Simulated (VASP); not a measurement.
# PtS2 in VASP: further runs

The runs below take PtS2 through single point, with PBE+D3(BJ).

Everything below comes from runs of VASP 6.6.1. Logs are shortened: lines on timing, memory, paths and dates and some standing lists are left out, and cuts for length are marked.

### 1 The cell of the first run

The cell holds a slab with vacuum, 3 atoms: a = 3.542 Å, b = 3.542 Å, c = 20.483 Å, α = 90.00°, β = 90.00°, γ = 120.00°.

### 2 Single point, PBE+D3(BJ)

The input, INCAR:

```
PREC = Accurate
ENCUT = 520
EDIFF = 1E-7
ISMEAR = 0
SIGMA = 0.05
LREAL = False
LASPH = True
NELM = 60
ALGO = Normal
ISIF = 2
LWAVE = False
LCHARG = False
LDIPOL = True
IDIPOL = 3
DIPOL = 0.5 0.5 0.500
GGA = PE
IVDW = 12
NBANDS = 18
```

The input, KPOINTS:

```
Automatic mesh
0
Gamma
  9 9 1
```

The input, POSCAR:

```
PtS2
1.0
    3.5419787294      0.0000000000      0.0000000000
   -1.7709893647      3.0674435593      0.0000000000
    0.0000000000      0.0000000000     20.4832324857
S Pt
2 1
Direct
    0.6666666667      0.3333333333      0.4393837743
    0.3333333333      0.6666666667      0.5606162257
    0.0000000000      0.0000000000      0.5000000251
```

Potentials or basis: VASP PAW PBE potentials, release 64 (S, Pt).

Started as:

```sh
> cat potpaw_PBE.64/S/POTCAR potpaw_PBE.64/Pt/POTCAR > POTCAR
> mpirun -np 1 vasp_std > vasp.out
```

OUTCAR:

```text
PREC = Accurate
   ENCUT = 520
   EDIFF = 1E-7
   ISMEAR = 0
   LREAL = False
   LASPH = True
   NELM = 60
   ISIF = 2
   GGA = PE
   IVDW = 12
 IVDW          = 12

 ion  position               nearest neighbor table
   1  0.667  0.333  0.439-   3 2.39   3 2.39   3 2.39
   2  0.333  0.667  0.561-   3 2.39   3 2.39   3 2.39
   3  0.000  0.000  0.500-   2 2.39   2 2.39   2 2.39   1 2.39   1 2.39   1 2.39

  LATTYP: Found a hexagonal cell.
 ALAT       =     3.5419787294
 C/A-ratio  =     5.7829913872

  Lattice vectors:

 A1 = (   3.5419787294,   0.0000000000,   0.0000000000)
 A2 = (  -1.7709893647,   3.0674435593,   0.0000000000)
 A3 = (   0.0000000000,   0.0000000000,  20.4832324857)

Analysis of symmetry for initial positions (statically):
=====================================================================
 Subroutine PRICEL returns:
 Original cell was already a primitive cell.

 Routine SETGRP: Setting up the symmetry group for a
 hexagonal supercell.

 Subroutine GETGRP returns: Found 12 space group operations
 (whereof 12 operations were pure point group operations)
 out of a pool of 24 trial point group operations.

The static configuration has the point symmetry D_3d.

Analysis of symmetry for dynamics (positions and initial velocities):
=====================================================================
 Subroutine PRICEL returns:
 Original cell was already a primitive cell.

 Routine SETGRP: Setting up the symmetry group for a
 hexagonal supercell.

 Subroutine GETGRP returns: Found 12 space group operations
 (whereof 12 operations were pure point group operations)
 out of a pool of 24 trial point group operations.

The dynamic configuration has the point symmetry D_3d.

 Subroutine INISYM returns: Found 12 space group operations
 (whereof 12 operations are pure point group operations),
 and found     1 'primitive' translations

----------------------------------------------------------------------------------------

                                     Primitive cell

  volume of cell :     222.5466

  direct lattice vectors                    reciprocal lattice vectors
     3.541978729  0.000000000  0.000000000     0.282328065  0.163002184  0.000000000
    -1.770989365  3.067443559  0.000000000     0.000000000  0.326004368  0.000000000
     0.000000000  0.000000000 20.483232486     0.000000000  0.000000000  0.048820419

  length of vectors
     3.541978729  3.541978729 20.483232486     0.326004368  0.326004368  0.048820419

  position of ions in fractional coordinates (direct lattice)
     0.666666667  0.333333333  0.439383774
     0.333333333  0.666666667  0.560616226
     0.000000000  0.000000000  0.500000025

  ion indices of the primitive-cell ions
   primitive index   ion index
                 1           1
                 2           2
                 3           3

----------------------------------------------------------------------------------------

 KPOINTS: Automatic mesh

Automatic generation of k-mesh.
 Grid dimensions read from file:
 generate k-points for:    9    9    1

 Generating k-lattice:

  Cartesian coordinates                     Fractional coordinates (reciprocal lattice)
     0.031369785  0.018111354  0.000000000     0.111111111  0.000000000  0.000000000
     0.000000000  0.036222708  0.000000000     0.000000000  0.111111111  0.000000000
     0.000000000  0.000000000  0.048820419     0.000000000  0.000000000  1.000000000

  Length of vectors
     0.036222708  0.036222708  0.048820419

  Shift w.r.t. Gamma in fractional coordinates (k-lattice)
     0.000000000  0.000000000  0.000000000

 Subroutine IBZKPT returns following result:
 ===========================================

 Found     12 irreducible k-points:

 Following reciprocal coordinates:
            Coordinates               Weight
  0.000000  0.000000  0.000000      1.000000
  0.111111  0.000000  0.000000      6.000000
  0.222222  0.000000  0.000000      6.000000
  0.333333 -0.000000  0.000000      6.000000
  0.444444  0.000000  0.000000      6.000000
  0.111111  0.111111  0.000000      6.000000
  0.222222  0.111111  0.000000     12.000000
  0.333333  0.111111  0.000000     12.000000
  0.444444  0.111111  0.000000      6.000000
  0.222222  0.222222  0.000000      6.000000
  0.333333  0.222222  0.000000     12.000000
  0.333333  0.333333  0.000000      2.000000
   k-points           NKPTS =     12   k-points in BZ     NKDIM =     12   number of bands    NBANDS=     18
   number of dos      NEDOS =    301   number of ions     NIONS =      3
   total plane-waves  NPLWV = 125440
   dimension x,y,z NGX =    28 NGY =   28 NGZ =  160
   dimension x,y,z NGXF=    56 NGYF=   56 NGZF=  320
   ions per type =               2   1
   NGX,Y,Z   is equivalent  to a cutoff of  13.14, 13.14, 12.99 a.u.
   NGXF,Y,Z  is equivalent  to a cutoff of  26.28, 26.28, 25.97 a.u.
 SYSTEM =  unknown system
   PREC   = accura    normal or accurate (medium, high low for compatibility)
   ISTART =      0    job   : 0-new  1-cont  2-samecut
   ICHARG =      2    charge: 1-file 2-atom 10-const
   ISPIN  =      1    spin polarized calculation?
   LNONCOLLINEAR =      F non collinear calculations
   LSORBIT =      F    spin-orbit coupling
   LASPH  =      T    aspherical Exc in radial PAW
   ENCUT  =  520.0 eV  38.22 Ry    6.18 a.u.   6.59  6.59 38.09*2*pi/ulx,y,z
   NELM   =     60;   NELMIN=  2; NELMDL= -5     # of ELM steps
   EDIFF  = 0.1E-06   stopping-criterion for ELM
   LREAL  =      F    real-space projection
   EDIFFG = 0.1E-05   stopping-criterion for IOM
   NSW    =      0    number of steps for IOM
   IBRION =     -1    ionic relax: 0-MD 1-quasi-New 2-CG
   NFREE  =      0    steps in history (QN), initial steepest desc. (CG)
   ISIF   =      2    stress and relaxation
   ISYM   =      2    0-nonsym 1-usesym 2-fastsym
   POTIM  = 0.5000    time-step for ionic-motion
   TEBEG  =    0.0;   TEEND  =   0.0 temperature during run
   PSTRESS=    0.0 pullay stress
   NELECT =      22.0000    total number of electrons
   NUPDOWN=      -1.0000    fix difference up-down
   EMIN   =  10.00;   EMAX   =-10.00  energy-range for DOS
   EFERMI =   0.00;   METHOD = LEGACY
   ISMEAR =     0;   SIGMA  =   0.05  broadening in eV -4-tet -1-fermi 0-gaus
   EFERMI_NEDOS =   21; number of points for ismear=-14 and -15
   IALGO  =     38    algorithm
   IMIX   =      4    mixing-type and parameters
     AMIX     =   0.40;   BMIX     =  1.00
     AMIX_MAG =   1.60;   BMIX_MAG =  1.00
  volume/ion in A,a.u.               =      74.18       500.61
  Fermi-wavevector in a.u.,A,eV,Ry     =   0.756964  1.430455  7.796069  0.572995
  Thomas-Fermi vector in A             =   1.855204
   LORBIT       =      0    0 simple, 1 ext, 2 COOP (PROOUT), +10 PAW based schemes
   GGA     = PE    functional components
   LHFCALC =     F    Hartree Fock is set to
   AEXX    =    0.0000 exact exchange contribution
   IVDW    =    12    specifies the selected vdW correction
   LEPSILON=     F    determine dielectric tensor
   LRPA    =     F    only Hartree local field effects (RPA)
 non-spin polarized calculation
 Gauss-broadening in eV      SIGMA  =   0.05
  energy-cutoff  :      520.00
  volume of cell :      222.55
 maximum number of plane-waves:      6077
 NGX is ok and might be reduce to    28

 number of electron      21.9999999 magnetization

 dipolmoment           0.000000      0.000000     -0.000004 electrons x Angstroem

 Free energy of the ion-electron system (eV)
  ---------------------------------------------------
  ext. energy  EPLUGINS =         0.00000000
  ---------------------------------------------------
  free energy    TOTEN  =       -15.45308421 eV

  energy without entropy =      -15.45308421  energy(sigma->0) =      -15.45308421

 E-fermi :  -3.1145     XC(G=0):  -3.1992

 val. band max:       -3.3565683974   @ k =   0.1111   0.0000   0.0000
 cond. band min:      -1.5174963055   @ k =   0.2222   0.0000   0.0000
 fundamental gap:      1.8390720919
 Fermi energy:        -3.1144824954

 k-point     1 :       0.0000    0.0000    0.0000
  band No.  band energies     occupation
      1     -17.3579      2.00000
      2     -15.1570      2.00000
      3      -8.8618      2.00000
      4      -8.8618      2.00000
      5      -8.5891      2.00000
      6      -6.1993      2.00000
[... 10 lines left out ...]
     17       3.1608      0.00000
     18       4.1157      0.00000

 k-point     2 :       0.1111    0.0000    0.0000
  band No.  band energies     occupation
      1     -17.2036      2.00000
      2     -15.1892      2.00000
      3      -8.8504      2.00000
      4      -8.7672      2.00000
      5      -8.4463      2.00000
      6      -6.4435      2.00000
[... 10 lines left out ...]
     17       3.5218      0.00000
     18       4.2967      0.00000

 k-point     3 :       0.2222    0.0000    0.0000
  band No.  band energies     occupation
      1     -16.7763      2.00000
      2     -15.2712      2.00000
      3      -8.7764      2.00000
      4      -8.5432      2.00000
      5      -8.0784      2.00000
      6      -7.2037      2.00000
[... 10 lines left out ...]
     17       4.0706      0.00000
     18       4.7941      0.00000

 k-point     4 :       0.3333   -0.0000    0.0000
  band No.  band energies     occupation
      1     -16.2067      2.00000
      2     -15.3569      2.00000
      3      -8.9451      2.00000
      4      -8.3600      2.00000
      5      -8.0290      2.00000
      6      -7.3063      2.00000
[... 10 lines left out ...]
     17       4.5624      0.00000
     18       5.1185      0.00000

 k-point     5 :       0.4444    0.0000    0.0000
  band No.  band energies     occupation
      1     -15.7922      2.00000
      2     -15.3684      2.00000
      3      -9.5881      2.00000
      4      -8.3099      2.00000
      5      -7.5932      2.00000
      6      -7.0573      2.00000
[... 10 lines left out ...]
     17       5.4201      0.00000
     18       6.2716      0.00000

 k-point     6 :       0.1111    0.1111    0.0000
  band No.  band energies     occupation
      1     -16.9119      2.00000
      2     -15.2466      2.00000
      3      -8.7888      2.00000
      4      -8.6199      2.00000
      5      -8.1924      2.00000
      6      -6.7344      2.00000
[... 10 lines left out ...]
     17       4.1493      0.00000
     18       4.3757      0.00000

 k-point     7 :       0.2222    0.1111    0.0000
  band No.  band energies     occupation
      1     -16.4043      2.00000
      2     -15.3335      2.00000
      3      -8.6777      2.00000
      4      -8.4942      2.00000
      5      -7.9299      2.00000
      6      -7.3425      2.00000
[... 10 lines left out ...]
     17       4.6774      0.00000
     18       5.1510      0.00000

 k-point     8 :       0.3333    0.1111    0.0000
  band No.  band energies     occupation
      1     -15.8813      2.00000
      2     -15.3908      2.00000
      3      -9.1883      2.00000
      4      -8.3998      2.00000
      5      -7.7570      2.00000
      6      -7.0810      2.00000
[... 10 lines left out ...]
     17       5.0979      0.00000
     18       5.8281      0.00000

 k-point     9 :       0.4444    0.1111    0.0000
  band No.  band energies     occupation
      1     -15.6792      2.00000
      2     -15.3697      2.00000
      3      -9.5575      2.00000
      4      -8.3771      2.00000
      5      -7.3997      2.00000
      6      -7.0355      2.00000
[... 10 lines left out ...]
     17       5.8147      0.00000
     18       6.0010      0.00000

 k-point    10 :       0.2222    0.2222    0.0000
  band No.  band energies     occupation
      1     -15.9166      2.00000
      2     -15.4019      2.00000
      3      -8.8001      2.00000
      4      -8.4682      2.00000
      5      -7.8324      2.00000
      6      -7.1527      2.00000
[... 10 lines left out ...]
     17       5.6379      0.00000
     18       5.7635      0.00000

 k-point    11 :       0.3333    0.2222    0.0000
  band No.  band energies     occupation
      1     -15.5688      2.00000
      2     -15.4191      2.00000
      3      -9.1102      2.00000
      4      -8.4604      2.00000
      5      -7.8195      2.00000
      6      -6.9175      2.00000
[... 10 lines left out ...]
     17       5.9606      0.00000
     18       6.4117      0.00000

 k-point    12 :       0.3333    0.3333    0.0000
  band No.  band energies     occupation
      1     -15.4339      2.00000
      2     -15.4338      2.00000
      3      -8.6853      2.00000
      4      -8.4893      2.00000
      5      -8.4893      2.00000
      6      -6.7842      2.00000
[... 10 lines left out ...]
     17       6.1329      0.00000
     18       6.2387      0.00000

------------------------ aborting loop because EDIFF is reached ----------------------------------------

 vacuum level on the upper side and lower side of the slab       (xc-potential included)        -0.036        -0.036

 Edisp (eV)   -0.82813

 E8    (eV) :    -0.3564

  FORCE on cell =-STRESS in cart. coord.  units (eV):
  Direction    XX          YY          ZZ          XY          YZ          ZX
  --------------------------------------------------------------------------------------
  -------------------------------------------------------------------------------------
  Total      -0.19788    -0.19788    -0.13246     0.00000     0.00000    -0.00000
  in kB      -1.42462    -1.42462    -0.95364     0.00000     0.00000    -0.00000
  external pressure =       -1.27 kB  Pullay stress =        0.00 kB

 VOLUME and BASIS-vectors are now :
 -----------------------------------------------------------------------------
  energy-cutoff  :      520.00
  volume of cell :      222.55
      direct lattice vectors                 reciprocal lattice vectors
     3.541978729  0.000000000  0.000000000     0.282328065  0.163002184  0.000000000
    -1.770989365  3.067443559  0.000000000     0.000000000  0.326004368  0.000000000
     0.000000000  0.000000000 20.483232486     0.000000000  0.000000000  0.048820419

 POSITION                                       TOTAL-FORCE (eV/Angst)
 -----------------------------------------------------------------------------------
      1.77099      1.02248      9.00000        -0.000000     -0.000000      0.040335
     -0.00000      2.04496     11.48323         0.000000      0.000000     -0.040335
      0.00000      0.00000     10.24162         0.000000      0.000000     -0.000000
 -----------------------------------------------------------------------------------
    total drift:                               -0.000000      0.000000     -0.000486

  FREE ENERGIE OF THE ION-ELECTRON SYSTEM (eV)
  ---------------------------------------------------
  free  energy   TOTEN  =       -16.2812118576 eV

  energy  without entropy=      -16.2812118576  energy(sigma->0) =      -16.28121186

 vacuum level on the upper side and lower side of the slab         2.983         2.983
```

It took 55 s on 1 thread of Intel Xeon 6975P-C (Granite Rapids), shared host; peak memory 0.36 GiB.

What came out:

```yaml
Free_energy: -16.2812 eV
Largest_force: 0.040 eV/Å
Band_gap_on_the_k_mesh: 1.84 eV (least direct gap 1.92 eV)
Dispersion_energy_per_atom: -0.276 eV
```

Forces in eV/Å, atoms in the order of the input:
```
S    0.000  0.000  0.040
S    0.000  0.000 -0.040
Pt   0.000  0.000  0.000
```

Caveat: spin-orbit coupling is left out, which moves the levels of the heavy elements.

### 3 Single point, PBE+D3(BJ)

The input, INCAR:

```
PREC = Accurate ; ENCUT = 520
EDIFF = 1E-7 ; ISMEAR = 0
SIGMA = 0.05 ; LREAL = False
LASPH = True ; NELM = 60
ALGO = Normal ; ISIF = 2
LWAVE = False ; LCHARG = False
LDIPOL = True ; IDIPOL = 3
DIPOL = 0.5 0.5 0.500 ; GGA = PE
IVDW = 12 ; NBANDS = 18
```

The input, KPOINTS:

```
regular mesh
0
Gamma
  12 12 1
```

The input, POSCAR:

```
PtS2
1.0
    3.5419787294      0.0000000000      0.0000000000
   -1.7709893647      3.0674435593      0.0000000000
    0.0000000000      0.0000000000     20.5193998384
S Pt
2 1
Direct
    0.6666666667      0.3333333333      0.4394906077
    0.3333333333      0.6666666667      0.5605093756
    0.0000000000      0.0000000000      0.5000000167
```

Potentials or basis: VASP PAW PBE potentials, release 64 (S, Pt).

Started as:

```sh
> cat potpaw_PBE.64/S/POTCAR potpaw_PBE.64/Pt/POTCAR > POTCAR
> mpirun -np 1 vasp_std > vasp.out
```

It took 69 s on 1 thread of Intel Xeon 6975P-C (Granite Rapids), shared host; peak memory 0.37 GiB.

It converged, with:

| Item | Value |
| --- | --- |
| Free energy | -16.2814 eV |
| Largest force | 0.040 eV/Å |
| Band gap on the k mesh | 1.83 eV (least direct gap 1.97 eV) |
| Dispersion energy per atom | -0.276 eV |

Forces on the atoms (eV/Å):
```
S    0.000  0.000  0.040
S    0.000  0.000 -0.040
Pt   0.000  0.000  0.000
```

Levels at points of the mesh, in eV from the valence-band top:
| k point | band 9 | band 10 | band 11 | band 12 | band 13 | band 14 |
| --- | --- | --- | --- | --- | --- | --- |
| (0.00, 0.00, 0.00) | -0.69 | -0.22 | -0.22 | 3.25 | 3.25 | 5.44 |
| (0.50, 0.00, 0.00) | -1.95 | -1.67 | -1.42 | 2.90 | 3.03 | 5.55 |

Caveat: spin-orbit coupling is left out, which moves the levels of the heavy elements.
